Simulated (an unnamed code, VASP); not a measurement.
**Two plane-wave programs on Fe**

```
Fe
1.0
     0.00000    2.30884    2.30884
     2.30884    0.00000    2.30884
     2.30884    2.30884    0.00000
Fe
2
Direct
  0.00000 0.00000 0.00000
  0.50000 0.50000 0.50000
```

Alike in both runs: task single point; functional revPBE; k mesh 18 × 18 × 18; occupations fermi-dirac, width 0.05 eV; collinear spin.

|  | VASP | unnamed code |
| --- | --- | --- |
| version | VASP 6.6.1 | unnamed code |
| potentials or method | VASP PAW PBE potentials, release 64 (Fe) | plane waves (420 eV) with PAW, scalar-relativistic |
| plane-wave cutoff (eV) | 600 | 420 |
| valence electrons in the cell | 16 | 32 |

The unnamed code gave:

```
pressure (GPa)                                                : 16.2
net moment per atom (μB)                                      : 2.29
size of the moment on the site where the two differ most (μB) : 2.26
```

**Question.** What did VASP give for the same quantities?

**Answer.** Pressure (GPa): 9.6; net moment per atom (μB): 0.00; size of the moment on the site where the two differ most (μB): 1.82.

The net moments are unlike, so the other rows may belong to different states. VASP's potentials were made for PBE, not for revPBE. Site moments also hang on the region over which each program counts them. VASP's potentials hold 16 valence electrons a cell and the unnamed code's 32, so a difference there can come from the potentials and not from the codes. The unnamed code's warnings: look outside group, seeded moment not kept, stability check not made.
